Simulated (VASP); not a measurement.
# Be3Te4 (I-4m2) in VASP: single point with PBE

Aim: the single point of Be3Te4 with PBE.

Program: VASP 6.6.1. These are calculated values, not measurements. Logs are shortened: lines on timing, memory, paths and dates and some standing lists are left out, and cuts for length are marked.

**1. The cell of the first run**

The typed cell holds 7 atoms: a = 6.512 Å, b = 6.512 Å, c = 6.512 Å, α = 113.45°, β = 113.45°, γ = 101.78°.

The cell was generated, and may not be a known phase.

**2. Single point, PBE**

Contents of INCAR:

```
  PREC = Accurate
  ENCUT = 600
  EDIFF = 1E-6
  ISMEAR = 0
  SIGMA = 0.2
  LREAL = F
  LASPH = T
  NELM = 120
  ALGO = Normal
  ISIF = 2
  LWAVE = F
  LCHARG = T
  GGA = PE
  LELF = T
  LVHAR = T
  NBANDS = 24
  GGA_COMPAT = F
```

Contents of KPOINTS:

```
Automatic mesh
0
Gamma
  3 3 3
```

Contents of POSCAR:

```
Be3Te4
1.0
   -3.5728218574      3.5728218574      4.1075400800
    3.5728218574     -3.5728218574      4.1075400800
    3.5728218574      3.5728218574     -4.1075400800
Be Te
3 4
Direct
    0.7499127176      0.7499127176      0.0000000000
    0.2500872824      0.2500872824      0.0000000000
    0.2500000000      0.7500000000      0.5000000000
    0.0114494107      0.5114494107      0.0228988215
    0.4885505893      0.9885505893      0.9771011785
    0.4885505893      0.5114494107      0.5000000000
    0.0114494107      0.9885505893      0.5000000000
```

Potentials or basis: VASP PAW PBE potentials, release 64 (Be, Te).

Command:

```console
cat potpaw_PBE.64/Be/POTCAR potpaw_PBE.64/Te/POTCAR > POTCAR
mpirun -np 1 vasp_std > vasp.out
```

OUTCAR:

```text
PREC = Accurate
   ENCUT = 600
   EDIFF = 1E-6
   ISMEAR = 0
   LREAL = F
   LASPH = T
   NELM = 120
   ISIF = 2
   GGA = PE

 ion  position               nearest neighbor table
   1  0.750  0.750  0.000-   7 2.53   6 2.53   4 2.53   5 2.53
   2  0.250  0.250  0.000-   6 2.53   7 2.53   5 2.53   4 2.53
   3  0.250  0.750  0.500-   4 2.41   5 2.41   6 2.41   7 2.41
   4  0.011  0.511  0.023-   3 2.41   1 2.53   2 2.53   6 3.41   7 3.41
   5  0.489  0.989  0.977-   3 2.41   2 2.53   1 2.53   6 3.41   7 3.41
   6  0.489  0.511  0.500-   3 2.41   1 2.53   2 2.53   5 3.41   4 3.41
   7  0.011  0.989  0.500-   3 2.41   2 2.53   1 2.53   5 3.41   4 3.41

  LATTYP: Found a body centered tetragonal cell.
 ALAT       =     7.1456437148
 C/A-ratio  =     1.1496627159

  Lattice vectors:

 A1 = (  -3.5728218574,   3.5728218574,   4.1075400800)
 A2 = (   3.5728218574,  -3.5728218574,   4.1075400800)
 A3 = (   3.5728218574,   3.5728218574,  -4.1075400800)

Analysis of symmetry for initial positions (statically):
=====================================================================
 Subroutine PRICEL returns:
 Original cell was already a primitive cell.

 Routine SETGRP: Setting up the symmetry group for a
 body centered tetragonal supercell.

 Subroutine GETGRP returns: Found  8 space group operations
 (whereof  8 operations were pure point group operations)
 out of a pool of 16 trial point group operations.

The static configuration has the point symmetry D_2d.

Analysis of symmetry for dynamics (positions and initial velocities):
=====================================================================
 Subroutine PRICEL returns:
 Original cell was already a primitive cell.

 Routine SETGRP: Setting up the symmetry group for a
 body centered tetragonal supercell.

 Subroutine GETGRP returns: Found  8 space group operations
 (whereof  8 operations were pure point group operations)
 out of a pool of 16 trial point group operations.

The dynamic configuration has the point symmetry D_2d.

 Subroutine INISYM returns: Found  8 space group operations
 (whereof  8 operations are pure point group operations),
 and found     1 'primitive' translations

----------------------------------------------------------------------------------------

                                     Primitive cell

  volume of cell :     209.7319

[... 83 lines left out ...]
   IBRION =     -1    ionic relax: 0-MD 1-quasi-New 2-CG
   NFREE  =      0    steps in history (QN), initial steepest desc. (CG)
   ISIF   =      2    stress and relaxation
   ISYM   =      2    0-nonsym 1-usesym 2-fastsym
   POTIM  = 0.5000    time-step for ionic-motion
   TEBEG  =    0.0;   TEEND  =   0.0 temperature during run
   PSTRESS=    0.0 pullay stress
   NELECT =      30.0000    total number of electrons
   NUPDOWN=      -1.0000    fix difference up-down
   EMIN   =  10.00;   EMAX   =-10.00  energy-range for DOS
   EFERMI =   0.00;   METHOD = LEGACY
   ISMEAR =     0;   SIGMA  =   0.20  broadening in eV -4-tet -1-fermi 0-gaus
   EFERMI_NEDOS =   21; number of points for ismear=-14 and -15
   IALGO  =     38    algorithm
   IMIX   =      4    mixing-type and parameters
     AMIX     =   0.40;   BMIX     =  1.00
     AMIX_MAG =   1.60;   BMIX_MAG =  1.00
  volume/ion in A,a.u.               =      29.96       202.19
  Fermi-wavevector in a.u.,A,eV,Ry     =   0.856171  1.617928  9.973457  0.733028
  Thomas-Fermi vector in A             =   1.973032
   LORBIT       =      0    0 simple, 1 ext, 2 COOP (PROOUT), +10 PAW based schemes
   GGA     = PE    functional components
   LHFCALC =     F    Hartree Fock is set to
   AEXX    =    0.0000 exact exchange contribution
   IVDW    =     0    specifies the selected vdW correction
   LEPSILON=     F    determine dielectric tensor
   LRPA    =     F    only Hartree local field effects (RPA)
 non-spin polarized calculation
 Gauss-broadening in eV      SIGMA  =   0.20
  energy-cutoff  :      600.00
  volume of cell :      209.73
 maximum number of plane-waves:      7048
 NGX is ok and might be reduce to    54

 number of electron      30.0000000 magnetization

 Free energy of the ion-electron system (eV)
  ---------------------------------------------------
  ext. energy  EPLUGINS =         0.00000000
  ---------------------------------------------------
  free energy    TOTEN  =       -21.65073394 eV

  energy without entropy =      -21.59370550  energy(sigma->0) =      -21.62221972

 E-fermi :   3.4349     XC(G=0):  -8.0328

 val. band max:        3.3740843732   @ k =   0.3333   0.0000   0.0000
 cond. band min:       3.5346233945   @ k =  -0.3333   0.3333   0.3333
 fundamental gap:      0.1605390213
 Fermi energy:         3.4349096603

 k-point     1 :       0.0000    0.0000    0.0000
  band No.  band energies     occupation
      1      -8.8059      2.00000
      2      -7.3767      2.00000
      3      -7.3767      2.00000
      4      -6.3030      2.00000
      5      -2.5103      2.00000
      6      -1.4642      2.00000
[... 151 lines left out ...]
     23       7.8942      0.00000
     24       8.3793      0.00000

------------------------ aborting loop because EDIFF is reached ----------------------------------------

  FORCE on cell =-STRESS in cart. coord.  units (eV):
  Direction    XX          YY          ZZ          XY          YZ          ZX
  --------------------------------------------------------------------------------------
  -------------------------------------------------------------------------------------
  Total        0.3967246      0.3967246      0.1963825      0.0000000     -0.0000000      0.0000000
  in kB        3.0306462      3.0306462      1.5001986      0.0000000     -0.0000000      0.0000000
  external PRESSURE =       2.5204970 kB  Pullay stress =       0.0000000 kB

 VOLUME and BASIS-vectors are now :
 -----------------------------------------------------------------------------
  energy-cutoff  :      600.00
  volume of cell :      209.73
      direct lattice vectors                 reciprocal lattice vectors
    -3.572821857  3.572821857  4.107540080     0.000000000  0.139945404  0.121727358
     3.572821857 -3.572821857  4.107540080     0.139945404  0.000000000  0.121727358
     3.572821857  3.572821857 -4.107540080     0.139945404  0.139945404  0.000000000

 POSITION                                       TOTAL-FORCE (eV/Angst)
 -----------------------------------------------------------------------------------
      0.00000      0.00000      6.16059        -0.000000     -0.000000      0.001114
      0.00000      0.00000      2.05449        -0.000000     -0.000000     -0.001114
      3.57282      0.00000      2.05377        -0.000000     -0.000000     -0.000000
      1.86822     -1.70460      2.05377         0.008459      0.008459     -0.000000
      5.27742      1.70460      2.05377        -0.008459     -0.008459     -0.000000
      1.86822      1.70460      2.05377         0.008459     -0.008459      0.000000
      5.27742     -1.70460      2.05377        -0.008459      0.008459     -0.000000
 -----------------------------------------------------------------------------------
    total drift:                                0.000000     -0.000000     -0.000000

  FREE ENERGIE OF THE ION-ELECTRON SYSTEM (eV)
  ---------------------------------------------------
  free  energy   TOTEN  =       -21.6507339417 eV

  energy  without entropy=      -21.5937055011  energy(sigma->0) =      -21.62221972
```

OSZICAR:

```text
N       E                     dE             d eps       ncg     rms          rms(c)
DAV:   1     0.133873076002E+03    0.13387E+03   -0.11342E+04   288   0.109E+03
DAV:   2    -0.997574702911E+01   -0.14385E+03   -0.13449E+03   384   0.162E+02
DAV:   3    -0.217319136392E+02   -0.11756E+02   -0.11565E+02   384   0.515E+01
DAV:   4    -0.220495646910E+02   -0.31765E+00   -0.31723E+00   376   0.938E+00
DAV:   5    -0.220585989719E+02   -0.90343E-02   -0.90330E-02   424   0.162E+00    0.108E+01
DAV:   6    -0.216917367409E+02    0.36686E+00   -0.54936E-01   320   0.337E+00    0.596E+00
DAV:   7    -0.216472095646E+02    0.44527E-01   -0.33564E-01   360   0.238E+00    0.166E+00
DAV:   8    -0.216488735328E+02   -0.16640E-02   -0.43865E-02   328   0.979E-01    0.581E-01
DAV:   9    -0.216502986178E+02   -0.14251E-02   -0.33213E-03   376   0.292E-01    0.118E-01
DAV:  10    -0.216505756325E+02   -0.27701E-03   -0.69402E-04   328   0.117E-01    0.442E-02
DAV:  11    -0.216507231687E+02   -0.14754E-03   -0.22301E-04   376   0.664E-02    0.398E-02
DAV:  12    -0.216507303012E+02   -0.71326E-05   -0.91881E-06   344   0.147E-02    0.995E-03
DAV:  13    -0.216507331890E+02   -0.28878E-05   -0.60740E-06   368   0.108E-02    0.430E-03
DAV:  14    -0.216507339417E+02   -0.75271E-06   -0.55735E-07   272   0.339E-03
   1 F= -.21650734E+02 E0= -.21622220E+02  d E =-.570284E-01
```

stdout:

```text
POSCAR found type information on POSCAR BeTe
 POSCAR found :  2 types and       7 ions
 scaLAPACK will be used
 LDA part: xc-table for (Slater+PW92), standard interpolation
 POSCAR, INCAR and KPOINTS ok, starting setup
 FFT: planning ... GRIDC
 FFT: planning ... GRID_SOFT
 FFT: planning ... GRID
 WAVECAR not read
 entering main loop
```

It took 76 s on 1 thread of Intel Xeon 8481C, shared host; peak memory 0.38 GiB.

What came out:

| Item | Value |
| --- | --- |
| Free energy | -21.6507 eV |
| Pressure | 0.3 GPa |
| Largest force | 0.012 eV/Å |
| Band gap on the k mesh | zero (bands 15 and 16 overlap by 0.76 eV) |

Forces in eV/Å, atoms in the order of the input:
```
Be   0.000  0.000  0.001
Be   0.000  0.000 -0.001
Be   0.000  0.000  0.000
Te   0.008  0.008  0.000
Te  -0.008 -0.008  0.000
Te   0.008 -0.008  0.000
Te  -0.008  0.008  0.000
```

Levels at points of the mesh, in eV from the Fermi level:
| k point | band 12 | band 13 | band 14 | band 15 | band 16 | band 17 |
| --- | --- | --- | --- | --- | --- | --- |
| (0.00, 0.00, 0.00) | -1.04 | -1.04 | -0.27 | 0.23 | 0.85 | 0.96 |

Caveat: the k points lie up to 0.39 Å⁻¹ apart, too coarse for converged energies and pressures of a metal; semilocal functionals underestimate gaps, and a narrow one can read as zero; spin-orbit coupling is left out, which moves the levels of the heavy elements.

The gap in the log of VASP goes by the Fermi energy; the results here count the filled bands.